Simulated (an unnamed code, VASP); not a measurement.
**InAs in VASP and in the unnamed code**

```
CELL_PARAMETERS angstrom
0.00000 2.76462 2.76462
2.76462 0.00000 2.76462
2.76462 2.76462 0.00000
ATOMIC_POSITIONS crystal
In 0.50000 0.50000 0.50000
As 0.00000 0.00000 0.00000
```

Alike in both runs: task single point; functional r2SCAN; k mesh 14 × 14 × 14; occupations gaussian, width 0.05 eV; no spin polarisation.

```csv
,VASP,unnamed code
version,VASP 6.6.1,unnamed code
potentials or method,"VASP PAW PBE potentials, release 64 (In_d, As)","scalar-relativistic, plane waves, PAW"
plane-wave cutoff (eV),520,500
valence electrons in the cell,18,28
```

|  | VASP | unnamed code | unnamed code less VASP |
| --- | --- | --- | --- |
| gap on the k mesh at the Fermi level (eV) | none | none | - |
| pressure (GPa) | 7.5 | 7.3 | -0.16 |

VASP's potentials were made for PBE, not for r2SCAN. A gap of «none» marks a metal or a gap that the smearing closes. VASP's potentials hold 18 valence electrons a cell and the unnamed code's 28, so a difference there can come from the potentials and not from the codes.

Cost of the runs:

|  | VASP | unnamed code |
| --- | --- | --- |
| wall time | not given | 6.7 s |
| run on | 1 core | 1 thread |
| processor | Intel Xeon 6975P-C (Granite Rapids) | Intel Xeon Platinum 8375C (Ice Lake) |
| launch command | `mpirun -np 1 vasp_std > vasp.out` | `dft run input.yaml --threads 1 --pin off --max-ram 2560MiB --backend cpu --events-out ev --progress --plain --runs-dir out` |

Each run was timed once on a shared host, so it is rough. A run may also have computed things that aren't shown. The unnamed code was a development build. These times show the scale of the cost.
